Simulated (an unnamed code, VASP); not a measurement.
## One calculation of PtC2, two programs

The input INCAR:

```
SYSTEM = PtC2
  PREC = Accurate
  ENCUT = 520
  EDIFF = 1E-6
  ISMEAR = 0
  SIGMA = 0.1
  LREAL = .FALSE.
  LASPH = .TRUE.
  NELM = 60
  ALGO = Normal
  ISIF = 2
  LWAVE = .FALSE.
  LCHARG = .FALSE.
  GGA = PE
  NBANDS = 16
```

The input KPOINTS:

```
Automatic mesh
0
G
  6 6 4
  0 0 0
```

POSCAR

```
PtC2
1.0
    3.3264070700      0.0000000000      0.0000000000
    0.0000000000      3.3264070700      0.0000000000
    0.0000000000      0.0000000000      4.7042499900
Pt C
1 2
Direct
    0.0000000000      0.0000000000      0.0000000000
    0.5000000000      0.0000000000      0.2500000000
    0.0000000000      0.5000000000      0.7500000000
```

Input for the unnamed code:

```yaml
crystal:
  lattice:
    - [3.32640707, 0.0, 0.0]
    - [0.0, 3.32640707, 0.0]
    - [0.0, 0.0, 4.70424999]
  atoms:
    - { symbol: Pt, position: [0.0, 0.0, 0.0] }
    - { symbol: C, position: [0.5, 0.0, 0.25] }
    - { symbol: C, position: [0.0, 0.5, 0.75] }
basis:
  ecutwfc: 420
kpoints:
  mp_grid: { grid: [6, 6, 4] }
hamiltonian:
  xc: pbe
scf:
  occupations: { method: gaussian, width: 0.1 }
  lower_state_search: "off"
output:
  forces: true
  stress: true
  eigenvalues: true
```

Change from the starting cell: ordered vacancies on the cation sites of zinc blende (P-4m2, No. 115).

Alike in both runs: task single point; functional PBE; k mesh 6 × 6 × 4; occupations gaussian, width 0.1 eV; no spin polarisation.

```csv
,VASP,unnamed code
version,VASP 6.6.1,unnamed code
potentials or method,"VASP PAW PBE potentials, release 64 (Pt, C)","scalar-relativistic, plane waves, PAW"
plane-wave cutoff (eV),520,420
valence electrons in the cell,18,26
```

```tsv
	VASP	unnamed code	unnamed code less VASP
gap on the k mesh at the Fermi level (eV)	none	none	-
pressure (GPa)	-13.4	-13.5	-0.14
traceless stress, the component that is largest in VASP (GPa)	1.79	1.78	-0.004
rms of the force components (eV/Å)	0.810	0.825	+0.0146
```

Atom by atom the forces differ by 0.015 eV/Å (rms over components). A gap of «none» marks a metal or a gap that the smearing closes. VASP's potentials hold 18 valence electrons a cell and the unnamed code's 26, so a difference there can come from the potentials and not from the codes.

Spin-orbit coupling is off throughout.

Run times:

- unnamed code: 1.8 s of wall time on 1 thread of an Intel Xeon at 2.7 GHz, started by `dft run input.yaml --threads 1 --pin off --max-ram 2560MiB --backend cpu --events-out ev --progress --plain --runs-dir out`.

Each run was timed once on a host shared with other jobs, which can slow it. A time includes anything else that the run computed. The unnamed code was a development build. These times show the scale of the cost.
